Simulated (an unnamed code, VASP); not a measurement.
**ZnC3 in VASP and in the unnamed code**

```
CELL_PARAMETERS angstrom
4.75262 0.00000 0.00000
-2.37631 4.11589 0.00000
0.00000 0.00000 3.81471
ATOMIC_POSITIONS crystal
Zn 0.33333 0.66667 0.25000
Zn 0.66667 0.33333 0.75000
C 0.83300 0.66600 0.25000
C 0.16700 0.83300 0.75000
C 0.33400 0.16700 0.25000
C 0.16700 0.33400 0.75000
C 0.83300 0.16700 0.25000
C 0.66600 0.83300 0.75000
```

Alike in both runs: task relaxation of cell and atoms; functional PBE; k mesh 6 × 6 × 4; occupations gaussian, width 0.1 eV; no spin polarisation.

|  | VASP | unnamed code |
| --- | --- | --- |
| version | VASP 6.6.1 | unnamed code |
| potentials or method | VASP PAW PBE potentials, release 64 (Zn, C), cutoff 600 eV | scalar-relativistic, plane waves, PAW |
| valence electrons in the cell | 48 | 48 |

|  | VASP | unnamed code | unnamed code less VASP |
| --- | --- | --- | --- |
| gap on the k mesh at the Fermi level, each at its own relaxed structure (eV) | none | none | - |
| relaxed volume (Å³/atom) | 12.34 | 9.72 | -2.625 |
| relaxed cell length with the largest relative difference (Å) | 5.793 | 4.514 | -1.2790 |

A gap of «none» marks a metal or a gap that the smearing closes. One of these differences is far larger than is usual between the two programs; its cause wasn't traced.

The k mesh is coarse, so the values compare programs but aren't converged. Noted on VASP's run: the volume moved by over 15 %.
